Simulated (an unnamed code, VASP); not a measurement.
# Y3Nb: VASP beside the unnamed code

Contents of INCAR:

```
  PREC = Accurate
  ENCUT = 600
  EDIFF = 1E-6
  ISMEAR = 0
  SIGMA = 0.1
  LREAL = False
  LASPH = True
  NELM = 80
  ALGO = Fast
  ISIF = 3
  LWAVE = False
  LCHARG = False
  GGA = PE
  IBRION = 2
  NSW = 90
  EDIFFG = -0.04
```

File KPOINTS:

```
Automatic mesh
0
Gamma
  4 4 4
```

Contents of POSCAR:

```
Y3Nb
1.0
    4.5440979618      0.0000000000      0.0000000000
    0.0000000000      4.5440979618      0.0000000000
    0.0000000000      0.0000000000      4.5440979618
Y Nb
3 1
Direct
    0.0000000000      0.5000000000      0.5000000000
    0.5000000000      0.0000000000      0.5000000000
    0.5000000000      0.5000000000      0.0000000000
    0.0000000000      0.0000000000      0.0000000000
```

Input for the unnamed code:

```yaml
crystal:
  lattice:
    - [4.5440979618, 0.0, 0.0]
    - [0.0, 4.5440979618, 0.0]
    - [0.0, 0.0, 4.5440979618]
  atoms:
    - { symbol: "Y", position: [0.0, 0.5, 0.5] }
    - { symbol: "Y", position: [0.5, 0.0, 0.5] }
    - { symbol: "Y", position: [0.5, 0.5, 0.0] }
    - { symbol: Nb, position: [0.0, 0.0, 0.0] }
basis:
  ecutwfc: 420
kpoints:
  mp_grid: { grid: [4, 4, 4] }
hamiltonian:
  xc: pbe
scf:
  occupations: { method: gaussian, width: 0.1 }
  lower_state_search: "off"
output:
  forces: true
  stress: true
  eigenvalues: true
relax:
  adjacent_minimum: "off"
  f_tol: 0.04
  max_steps: 70
  cell: { stress_tol: 0.4 }
```

Alike in both runs: task relaxation of cell and atoms; functional PBE; k mesh 4 × 4 × 4; occupations gaussian, width 0.1 eV; no spin polarisation.

```csv
,VASP,unnamed code
version,VASP 6.6.1,unnamed code
potentials or method,"VASP PAW PBE potentials, release 64 (Y_sv, Nb_sv)","scalar-relativistic, plane waves, PAW"
plane-wave cutoff (eV),600,420
valence electrons in the cell,46,46
```

The unnamed code gave:

* gap on the k mesh at the Fermi level, each at its own relaxed structure (eV): none
* relaxed volume (Å³/atom): 27.34
* relaxed length of the cell vector where the two differ most in proportion (Å): 4.782

Q: What did VASP give for the same quantities?

A: gap on the k mesh at the Fermi level, each at its own relaxed structure (eV): none; relaxed volume (Å³/atom): 27.27; relaxed length of the cell vector where the two differ most in proportion (Å): 4.778.

A gap of «none» marks a metal or a gap that the smearing closes.

Noted on VASP's run: the volume moved by over 15 %.

Run times:

- unnamed code: 4.2 s of wall time on 1 thread of an Intel Xeon 6975P-C (Granite Rapids), started by `dft run input.yaml --threads 1 --pin off --max-ram 2560MiB --backend cpu --events-out ev --progress --plain --runs-dir out`.

Each time is that of a single run on a shared host, so it is rough. The unnamed code's time covers its whole relaxation, of 4 steps. The unnamed code was a development build. These times show the scale of the cost.
